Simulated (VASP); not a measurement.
Write the native input for VASP 6.6.1 that does the following.

| Quantity | Value |
| --- | --- |
| Task | relaxation of cell and atoms |
| Functional | LDA |
| Potentials or basis | VASP PAW LDA potentials, release 64 (Hf_pv, B) |
| Cutoff | 500 eV |
| k mesh | 8 × 8 × 7 |
| Occupations | gaussian, width 0.05 eV |
| Spin | no spin polarisation |
| Dipole correction | no |
| Further INCAR settings | ALGO = Normal; EDIFF = 1e-07; IBRION = 2; EDIFFG = -0.01; NSW = 80; ISIF = 3 |

The structure of HfB2 lies in POSCAR:

```
HfB2
1.0
    3.1043533733      0.0000000000      0.0000000000
   -1.5521766866      2.6884488836      0.0000000000
    0.0000000000      0.0000000000      3.4189775270
Hf B
1 2
Direct
    0.0000000000      0.0000000000      0.0000000000
    0.3333333333      0.6666666667      0.5000000000
    0.6666666667      0.3333333333      0.5000000000
```

One way to write it, as run:

INCAR

```
SYSTEM = HfB2
PREC     = Accurate       ! precision mode
ENCUT    = 500            ! plane-wave cutoff, eV
EDIFF    = 1E-7           ! SCF threshold, eV
ISMEAR   = 0              ! smearing method
SIGMA    = 0.05           ! smearing width, eV
LREAL    = .FALSE.        ! projectors in reciprocal space
LASPH    = .TRUE.         ! aspherical terms in the spheres
NELM     = 120            ! most SCF steps
ALGO     = Normal         ! electronic algorithm
ISIF     = 3              ! what is computed and relaxed
LWAVE    = .FALSE.        ! write WAVECAR
LCHARG   = .FALSE.        ! write CHGCAR
IBRION   = 2              ! ionic algorithm
NSW      = 80             ! ionic steps
EDIFFG   = -0.01          ! ionic threshold
GGA_COMPAT= .FALSE.      
NELMIN   = 4
```

KPOINTS

```
regular mesh
0
G
  8 8 7
  0 0 0
```

Potentials or basis: VASP PAW LDA potentials, release 64 (Hf_pv, B).

Launch:

```sh
$ cat potpaw_LDA.64/Hf_pv/POTCAR potpaw_LDA.64/B/POTCAR > POTCAR
$ mpirun -np 1 vasp_std > vasp.out
```

It gave:

```
Relaxed volume                        : 9.54 Å³/atom
Relaxed cell                          : a = 3.105 Å, b = 3.105 Å, c = 3.426 Å, α = 90.00°, β = 90.00°, γ = 120.00°
Space group after relaxing (to 0.1 Å) : P6/mmm (No. 191)
Energy gained by relaxing             : 0.1 meV/atom
Ionic steps                           : 4
Pressure after relaxing               : 0.0 GPa
Band gap on the k mesh                : zero (bands 8 and 9 overlap by 0.36 eV)
```

Caveat: spin-orbit coupling is left out, which moves the levels of the heavy elements.

Wall time 30 s on 1 thread of Intel Xeon 8481C, on a shared host, peak memory 0.14 GiB.
